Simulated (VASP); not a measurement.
# B2Te (P6_422) in VASP: single point with PBE

Aim: the single point of B2Te with PBE.

Program: VASP 6.6.1. These are calculated values, not measurements. Logs are shortened: lines on timing, memory, paths and dates and some standing lists are left out, and cuts for length are marked.

### Step 1. The cell of the first run

It takes space group P6_422 (No. 181, hexagonal). The conventional cell has a = 6.225 Å, b = 6.225 Å, c = 3.687 Å, α = 90.00°, β = 90.00°, γ = 120.00°. B (site symmetry 2) has 7 B at 1.79 to 2.78 Å and 2 Te at 2.42 Å within 2.8 Å. Within 3.4 Å of Te (site symmetry 222) lie 12 B at 2.42 to 3.37 Å and 4 Te at 3.35 Å.

### Step 2. Single point, PBE

INCAR reads:

```
SYSTEM = B2Te
PREC = Accurate
ENCUT = 500
EDIFF = 1E-6
ISMEAR = 0
SIGMA = 0.1
LREAL = .FALSE.
LASPH = .TRUE.
NELM = 120
ALGO = Normal
ISIF = 2
LWAVE = .FALSE.
LCHARG = .FALSE.
GGA = PE
NBANDS = 28
GGA_COMPAT = .FALSE.
```

KPOINTS reads:

```
Automatic mesh
0
G
  3 3 6
  0 0 0
```

POSCAR reads:

```
B2Te
1.0
    6.2250810712      0.0000000000      0.0000000000
   -3.1125405356      5.3910783483      0.0000000000
    0.0000000000      0.0000000000      3.6870581086
B Te
6 3
Direct
    0.1209925612      0.2419851223      0.0000000000
    0.8790074388      0.1209925612      0.6666666667
    0.7580148777      0.8790074388      0.3333333333
    0.8790074388      0.7580148777      0.0000000000
    0.1209925612      0.8790074388      0.6666666667
    0.2419851223      0.1209925612      0.3333333333
    0.5000000000      0.0000000000      0.0000000000
    0.5000000000      0.5000000000      0.6666666667
    0.0000000000      0.5000000000      0.3333333333
```

Potentials or basis: VASP PAW PBE potentials, release 64 (B, Te).

Run with:

```sh
$ cat potpaw_PBE.64/B/POTCAR potpaw_PBE.64/Te/POTCAR > POTCAR
$ mpirun -np 1 vasp_std > vasp.out
```

OUTCAR:

```text
SYSTEM = B2Te
   PREC = Accurate
   ENCUT = 500
   EDIFF = 1E-6
   ISMEAR = 0
   LREAL = .FALSE.
   LASPH = .TRUE.
   NELM = 120
   ISIF = 2
   GGA = PE

 ion  position               nearest neighbor table
   1  0.121  0.242  0.000-   6 1.79   2 1.79   8 2.42   9 2.42
   2  0.879  0.121  0.667-   1 1.79   3 1.79   7 2.42   9 2.42
   3  0.758  0.879  0.333-   4 1.79   2 1.79   8 2.42   7 2.42
   4  0.879  0.758  0.000-   3 1.79   5 1.79   8 2.42   9 2.42
   5  0.121  0.879  0.667-   4 1.79   6 1.79   7 2.42   9 2.42
   6  0.242  0.121  0.333-   1 1.79   5 1.79   8 2.42   7 2.42
   7  0.500  0.000  0.000-   2 2.42   5 2.42   3 2.42   6 2.42   8 3.35   9 3.35   8 3.35   9 3.35

   8  0.500  0.500  0.667-   1 2.42   4 2.42   3 2.42   6 2.42   7 3.35   7 3.35   9 3.35   9 3.35

   9  0.000  0.500  0.333-   2 2.42   5 2.42   4 2.42   1 2.42   7 3.35   7 3.35   8 3.35   8 3.35

  LATTYP: Found a hexagonal cell.
 ALAT       =     6.2250810712
 C/A-ratio  =     0.5922907777

  Lattice vectors:

 A1 = (   6.2250810712,   0.0000000000,   0.0000000000)
 A2 = (  -3.1125405356,   5.3910783483,   0.0000000000)
 A3 = (   0.0000000000,   0.0000000000,   3.6870581086)

Analysis of symmetry for initial positions (statically):
=====================================================================
 Subroutine PRICEL returns:
 Original cell was already a primitive cell.

 Routine SETGRP: Setting up the symmetry group for a
 hexagonal supercell.

 Subroutine GETGRP returns: Found 12 space group operations
 (whereof  4 operations were pure point group operations)
 out of a pool of 24 trial point group operations.

The static configuration has the point symmetry D_2 .
 The point group associated with its full space group is D_6 .

Analysis of symmetry for dynamics (positions and initial velocities):
=====================================================================
 Subroutine PRICEL returns:
 Original cell was already a primitive cell.

 Routine SETGRP: Setting up the symmetry group for a
 hexagonal supercell.

 Subroutine GETGRP returns: Found 12 space group operations
 (whereof  4 operations were pure point group operations)
 out of a pool of 24 trial point group operations.

The dynamic configuration has the point symmetry D_2 .
 The point group associated with its full space group is D_6 .

 Subroutine INISYM returns: Found 12 space group operations
 (whereof  4 operations are pure point group operations),
[... 102 lines left out ...]
   NFREE  =      0    steps in history (QN), initial steepest desc. (CG)
   ISIF   =      2    stress and relaxation
   ISYM   =      2    0-nonsym 1-usesym 2-fastsym
   POTIM  = 0.5000    time-step for ionic-motion
   TEBEG  =    0.0;   TEEND  =   0.0 temperature during run
   PSTRESS=    0.0 pullay stress
   NELECT =      36.0000    total number of electrons
   NUPDOWN=      -1.0000    fix difference up-down
   EMIN   =  10.00;   EMAX   =-10.00  energy-range for DOS
   EFERMI =   0.00;   METHOD = LEGACY
   ISMEAR =     0;   SIGMA  =   0.10  broadening in eV -4-tet -1-fermi 0-gaus
   EFERMI_NEDOS =   21; number of points for ismear=-14 and -15
   IALGO  =     38    algorithm
   IMIX   =      4    mixing-type and parameters
     AMIX     =   0.40;   BMIX     =  1.00
     AMIX_MAG =   1.60;   BMIX_MAG =  1.00
  volume/ion in A,a.u.               =      13.75        92.78
  Fermi-wavevector in a.u.,A,eV,Ry     =   1.084781  2.049939 16.010657  1.176750
  Thomas-Fermi vector in A             =   2.220879
   LORBIT       =      0    0 simple, 1 ext, 2 COOP (PROOUT), +10 PAW based schemes
   GGA     = PE    functional components
   LHFCALC =     F    Hartree Fock is set to
   AEXX    =    0.0000 exact exchange contribution
   IVDW    =     0    specifies the selected vdW correction
   LEPSILON=     F    determine dielectric tensor
   LRPA    =     F    only Hartree local field effects (RPA)
 non-spin polarized calculation
 Gauss-broadening in eV      SIGMA  =   0.10
  energy-cutoff  :      500.00
  volume of cell :      123.74
 maximum number of plane-waves:      3158
 NGX is ok and might be reduce to    48

 number of electron      35.9999998 magnetization

 Free energy of the ion-electron system (eV)
  ---------------------------------------------------
  ext. energy  EPLUGINS =         0.00000000
  ---------------------------------------------------
  free energy    TOTEN  =       -42.64027833 eV

  energy without entropy =      -42.63248015  energy(sigma->0) =      -42.63637924

 E-fermi :   8.1557     XC(G=0): -10.9361

 val. band max:        8.0567125260   @ k =   0.3333   0.0000   0.0000
 cond. band min:       8.1914524253   @ k =   0.0000   0.0000   0.3333
 fundamental gap:      0.1347398993
 Fermi energy:         8.1556800520

 k-point     1 :       0.0000    0.0000    0.0000
  band No.  band energies     occupation
      1      -6.8427      2.00000
      2      -3.6639      2.00000
      3      -3.6639      2.00000
      4      -1.6938      2.00000
      5      -1.6377      2.00000
      6      -1.6377      2.00000
[... 361 lines left out ...]
     27      13.8573      0.00000
     28      14.3356      0.00000

------------------------ aborting loop because EDIFF is reached ----------------------------------------

  FORCE on cell =-STRESS in cart. coord.  units (eV):
  Direction    XX          YY          ZZ          XY          YZ          ZX
  --------------------------------------------------------------------------------------
  -------------------------------------------------------------------------------------
  Total        0.0758978      0.0758978      0.2043949      0.0000000      0.0000000      0.0000000
  in kB        0.9827406      0.9827406      2.6465488      0.0000000      0.0000000      0.0000000
  external PRESSURE =       1.5373433 kB  Pullay stress =       0.0000000 kB

 VOLUME and BASIS-vectors are now :
 -----------------------------------------------------------------------------
  energy-cutoff  :      500.00
  volume of cell :      123.74
      direct lattice vectors                 reciprocal lattice vectors
     6.225081071  0.000000000  0.000000000     0.160640478  0.092745823  0.000000000
    -3.112540536  5.391078348  0.000000000     0.000000000  0.185491647  0.000000000
     0.000000000  0.000000000  3.687058109     0.000000000  0.000000000  0.271218942

 POSITION                                       TOTAL-FORCE (eV/Angst)
 -----------------------------------------------------------------------------------
      0.00000      1.30456      0.00000         0.000000      0.030175      0.000000
      5.09530      0.65228      2.45804        -0.026132      0.015087     -0.000000
      1.98276      4.73880      1.22902        -0.026132     -0.015087     -0.000000
      3.11254      4.08652      0.00000        -0.000000     -0.030175      0.000000
     -1.98276      4.73880      2.45804         0.026132     -0.015087     -0.000000
      1.12978      0.65228      1.22902         0.026132      0.015087      0.000000
      3.11254      0.00000      0.00000        -0.000000     -0.000000      0.000000
      1.55627      2.69554      2.45804         0.000000     -0.000000      0.000000
     -1.55627      2.69554      1.22902         0.000000     -0.000000      0.000000
 -----------------------------------------------------------------------------------
    total drift:                                0.000000      0.000000     -0.000000

  FREE ENERGIE OF THE ION-ELECTRON SYSTEM (eV)
  ---------------------------------------------------
  free  energy   TOTEN  =       -42.6402783275 eV

  energy  without entropy=      -42.6324801543  energy(sigma->0) =      -42.63637924
```

stdout:

```text
POSCAR found type information on POSCAR B Te
 POSCAR found :  2 types and       9 ions
 scaLAPACK will be used
 LDA part: xc-table for (Slater+PW92), standard interpolation
 POSCAR, INCAR and KPOINTS ok, starting setup
 FFT: planning ... GRIDC
 FFT: planning ... GRID_SOFT
 FFT: planning ... GRID
 WAVECAR not read
 entering main loop
```

Run time: 68 s. Hardware: 1 thread of Intel Xeon 8259CL, shared host; peak memory 0.25 GiB.

What came out:

```
Free energy            : -42.6403 eV
Pressure               : 0.2 GPa
Largest force          : 0.030 eV/Å
Band gap on the k mesh : zero (bands 18 and 19 overlap by 1.37 eV)
```

Forces in eV/Å, atoms in the order of the input:
```
B    0.000  0.030  0.000
B   -0.026  0.015  0.000
B   -0.026 -0.015  0.000
B    0.000 -0.030  0.000
B    0.026 -0.015  0.000
B    0.026  0.015  0.000
Te   0.000  0.000  0.000
Te   0.000  0.000  0.000
Te   0.000  0.000  0.000
```

Stress tensor (GPa, compression positive):
```
0.10 0.00 0.00
0.00 0.10 0.00
0.00 0.00 0.26
```

Levels at points of the mesh, in eV from the Fermi level:
```csv
k point,band 16,band 17,band 18,band 19,band 20,band 21
"(0.00, 0.00, 0.00)",-1.25,-0.58,-0.58,0.15,0.15,0.33
"(0.00, 0.00, 0.50)",-1.14,-0.19,0.36,2.27,2.50,2.50
```

Caveat: the k points lie up to 0.39 Å⁻¹ apart, too coarse for converged energies and pressures of a metal; spin-orbit coupling is left out, which moves the levels of the heavy elements.

The gap in the log of VASP goes by the Fermi energy; the results here count the filled bands.